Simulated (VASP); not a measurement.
# Ni3Ge (P4/mmm) in VASP: single point with PBEsol

Aim: the single point of Ni3Ge with PBEsol.

Everything below comes from runs of VASP 6.6.1. Logs are shortened: lines on timing, memory, paths and dates and some standing lists are left out, and cuts for length are marked.

**1. The cell of the first run**

Symmetry: P4/mmm, No. 123, tetragonal system. Conventional cell: a = 3.525 Å, b = 3.525 Å, c = 3.666 Å, α = 90.00°, β = 90.00°, γ = 90.00°. Within 3.3 Å of Ni (site symmetry mmm) lie 8 Ni at 2.49 to 2.54 Å and 4 Ge at 2.54 Å. Within 3.3 Å of Ni (site symmetry 4/mmm) lie 4 Ge at 2.49 Å and 8 Ni at 2.54 Å. Ge (site symmetry 4/mmm) has 12 Ni at 2.49 to 2.54 Å within 3.3 Å.

**2. Single point, PBEsol (strain +0.0400 x Voigt [1, 0, 0, 0, 0, 0])**

The input, INCAR:

```
PREC = Accurate
ENCUT = 520
EDIFF = 1E-7
ISMEAR = 0
SIGMA = 0.15
LREAL = F
LASPH = T
NELM = 60
ALGO = Fast
ISIF = 2
LWAVE = F
LCHARG = F
GGA = PS
NBANDS = 30
```

The input, KPOINTS:

```
regular mesh
0
Gamma
  14 14 14
```

The input, POSCAR:

```
Ni3Ge
1.0
    3.6659108483      0.0000000000      0.0000000000
    0.0000000000      3.5249142772      0.0000000000
    0.0000000000      0.0000000000      3.5249142772
Ni Ge
3 1
Direct
    0.5000000000      0.0000000000      0.5000000000
    0.0000000000      0.5000000000      0.5000000000
    0.5000000000      0.5000000000      0.0000000000
    0.0000000000      0.0000000000      0.0000000000
```

Potentials or basis: VASP PAW PBE potentials, release 64 (Ni, Ge_d).

On the command line:

```bash
> cat potpaw_PBE.64/Ni/POTCAR potpaw_PBE.64/Ge_d/POTCAR > POTCAR
> mpirun -np 1 vasp_std > vasp.out
```

OUTCAR:

```text
PREC = Accurate
   ENCUT = 520
   EDIFF = 1E-7
   ISMEAR = 0
   LREAL = F
   LASPH = T
   NELM = 60
   ISIF = 2
   GGA = PS

 ion  position               nearest neighbor table
   1  0.500  0.000  0.500-   3 2.49   3 2.49   3 2.49   3 2.49   4 2.54   2 2.54   4 2.54   2 2.54
                             2 2.54   4 2.54   4 2.54   2 2.54
   2  0.000  0.500  0.500-   4 2.49   4 2.49   4 2.49   4 2.49   3 2.54   1 2.54   1 2.54   3 2.54
                             1 2.54   3 2.54   3 2.54   1 2.54
   3  0.500  0.500  0.000-   1 2.49   1 2.49   1 2.49   1 2.49   2 2.54   4 2.54   4 2.54   2 2.54
                             2 2.54   4 2.54   2 2.54   4 2.54
   4  0.000  0.000  0.000-   2 2.49   2 2.49   2 2.49   2 2.49   1 2.54   3 2.54   3 2.54   1 2.54
                             1 2.54   3 2.54   1 2.54   3 2.54

  LATTYP: Found a simple tetragonal cell.
 ALAT       =     3.5249142772
 C/A-ratio  =     1.0400000000

  Lattice vectors:

 A1 = (   0.0000000000,   3.5249142772,   0.0000000000)
 A2 = (   0.0000000000,   0.0000000000,   3.5249142772)
 A3 = (   3.6659108483,   0.0000000000,   0.0000000000)

Analysis of symmetry for initial positions (statically):
=====================================================================
 Subroutine PRICEL returns:
 Original cell was already a primitive cell.

 Routine SETGRP: Setting up the symmetry group for a
 simple tetragonal supercell.

 Subroutine GETGRP returns: Found 16 space group operations
 (whereof 16 operations were pure point group operations)
 out of a pool of 16 trial point group operations.

The static configuration has the point symmetry D_4h.

Analysis of symmetry for dynamics (positions and initial velocities):
=====================================================================
 Subroutine PRICEL returns:
 Original cell was already a primitive cell.

 Routine SETGRP: Setting up the symmetry group for a
 simple tetragonal supercell.

 Subroutine GETGRP returns: Found 16 space group operations
 (whereof 16 operations were pure point group operations)
 out of a pool of 16 trial point group operations.

The dynamic configuration has the point symmetry D_4h.

 Subroutine INISYM returns: Found 16 space group operations
 (whereof 16 operations are pure point group operations),
 and found     1 'primitive' translations

[... 96 lines left out ...]
   ENCUT  =  520.0 eV  38.22 Ry    6.18 a.u.   6.82  6.55  6.55*2*pi/ulx,y,z
   NELM   =     60;   NELMIN=  2; NELMDL= -5     # of ELM steps
   EDIFF  = 0.1E-06   stopping-criterion for ELM
   LREAL  =      F    real-space projection
   EDIFFG = 0.1E-05   stopping-criterion for IOM
   NSW    =      0    number of steps for IOM
   IBRION =     -1    ionic relax: 0-MD 1-quasi-New 2-CG
   NFREE  =      0    steps in history (QN), initial steepest desc. (CG)
   ISIF   =      2    stress and relaxation
   ISYM   =      2    0-nonsym 1-usesym 2-fastsym
   POTIM  = 0.5000    time-step for ionic-motion
   TEBEG  =    0.0;   TEEND  =   0.0 temperature during run
   PSTRESS=    0.0 pullay stress
   NELECT =      44.0000    total number of electrons
   NUPDOWN=      -1.0000    fix difference up-down
   EMIN   =  10.00;   EMAX   =-10.00  energy-range for DOS
   EFERMI =   0.00;   METHOD = LEGACY
   ISMEAR =     0;   SIGMA  =   0.15  broadening in eV -4-tet -1-fermi 0-gaus
   EFERMI_NEDOS =   21; number of points for ismear=-14 and -15
   IALGO  =     68    algorithm
   IMIX   =      4    mixing-type and parameters
     AMIX     =   0.40;   BMIX     =  1.00
     AMIX_MAG =   1.60;   BMIX_MAG =  1.00
  volume/ion in A,a.u.               =      11.39        76.84
  Fermi-wavevector in a.u.,A,eV,Ry     =   1.618326  3.058193 35.633379  2.618980
  Thomas-Fermi vector in A             =   2.712607
   LORBIT       =      0    0 simple, 1 ext, 2 COOP (PROOUT), +10 PAW based schemes
   GGA     = PS    functional components
   LHFCALC =     F    Hartree Fock is set to
   AEXX    =    0.0000 exact exchange contribution
   IVDW    =     0    specifies the selected vdW correction
   LEPSILON=     F    determine dielectric tensor
   LRPA    =     F    only Hartree local field effects (RPA)
 non-spin polarized calculation
 RMM-DIIS sequential band-by-band and
 Gauss-broadening in eV      SIGMA  =   0.15
  energy-cutoff  :      520.00
  volume of cell :       45.55
 maximum number of plane-waves:      1249
 NGX is ok and might be reduce to    28

 number of electron      43.9999963 magnetization

 Free energy of the ion-electron system (eV)
  ---------------------------------------------------
  ext. energy  EPLUGINS =         0.00000000
  ---------------------------------------------------
  free energy    TOTEN  =       -24.68926543 eV

  energy without entropy =      -24.66801413  energy(sigma->0) =      -24.67863978

 E-fermi :   9.7097     XC(G=0): -13.4441

 val. band max:        9.7054004896   @ k =   0.2143   0.0714   0.0714
 cond. band min:       9.7126411358   @ k =   0.2857   0.0714   0.0714
 fundamental gap:      0.0072406462
 Fermi energy:         9.7096865323

 k-point     1 :       0.0000    0.0000    0.0000
  band No.  band energies     occupation
      1     -14.8689      2.00000
      2     -14.8651      2.00000
      3     -14.8590      2.00000
      4     -14.8514      2.00000
      5     -14.8514      2.00000
      6      -2.5821      2.00000
[... 781 lines left out ...]
     29      18.3354      0.00000
     30      21.3357      0.00000

 [... further k-points ...]

------------------------ aborting loop because EDIFF is reached ----------------------------------------

  FORCE on cell =-STRESS in cart. coord.  units (eV):
  Direction    XX          YY          ZZ          XY          YZ          ZX
  --------------------------------------------------------------------------------------
  -------------------------------------------------------------------------------------
  Total       -3.1755270     -1.5745585     -1.5745585     -0.0000000      0.0000000      0.0000000
  in kB     -111.6985101    -55.3847719    -55.3847719     -0.0000000      0.0000000      0.0000000
  external PRESSURE =     -74.1560179 kB  Pullay stress =       0.0000000 kB

 VOLUME and BASIS-vectors are now :
 -----------------------------------------------------------------------------
  energy-cutoff  :      520.00
  volume of cell :       45.55
      direct lattice vectors                 reciprocal lattice vectors
     3.665910848  0.000000000  0.000000000     0.272783502  0.000000000  0.000000000
     0.000000000  3.524914277  0.000000000     0.000000000  0.283694842  0.000000000
     0.000000000  0.000000000  3.524914277     0.000000000  0.000000000  0.283694842

 POSITION                                       TOTAL-FORCE (eV/Angst)
 -----------------------------------------------------------------------------------
      1.83296      0.00000      1.76246         0.000000      0.000000      0.000000
      0.00000      1.76246      1.76246         0.000000      0.000000      0.000000
      1.83296      1.76246      0.00000         0.000000      0.000000      0.000000
      0.00000      0.00000      0.00000         0.000000      0.000000      0.000000
 -----------------------------------------------------------------------------------
    total drift:                                0.000000      0.000000      0.000000

  FREE ENERGIE OF THE ION-ELECTRON SYSTEM (eV)
  ---------------------------------------------------
  free  energy   TOTEN  =       -24.6892654340 eV

  energy  without entropy=      -24.6680141262  energy(sigma->0) =      -24.67863978
```

It took 7.1 min on 1 thread of Intel Xeon Platinum 8259CL at 2.50GHz (Skylake/Cascade Lake), shared host; peak memory 0.42 GiB.

Results:

- Free energy: -24.6893 eV
- Pressure: -7.4 GPa
- Band gap on the k mesh: zero (bands 22 and 23 overlap by 0.33 eV)

Levels at points of the mesh, in eV from the Fermi level:
| k point | band 20 | band 21 | band 22 | band 23 | band 24 | band 25 |
| --- | --- | --- | --- | --- | --- | --- |
| (0.00, 0.00, 0.00) | -0.48 | -0.30 | -0.05 | -0.05 | 0.11 | 3.60 |
| (0.50, 0.00, 0.00) | -1.11 | -0.44 | 0.11 | 3.38 | 3.38 | 4.63 |
| (0.00, 0.50, 0.00) | -1.10 | -0.58 | -0.05 | 3.30 | 3.78 | 4.20 |
| (0.50, 0.50, 0.00) | -1.11 | -0.95 | -0.93 | 0.54 | 0.54 | 5.59 |
| (0.00, 0.50, 0.50) | -0.99 | -0.92 | -0.84 | 0.66 | 0.66 | 5.31 |
| (0.50, 0.50, 0.50) | -1.03 | -0.47 | -0.26 | -0.19 | -0.19 | 0.56 |

Caveat: the cell differs from its parent crystal (strain +0.0400 x Voigt [1, 0, 0, 0, 0, 0]); the stress differs along the axes, from -11 to -6 GPa; the PAW data sets were made with another functional, which shifts forces and pressure a little. Spin polarisation is off, so any magnetic state and its effect on volume and gap are missing.
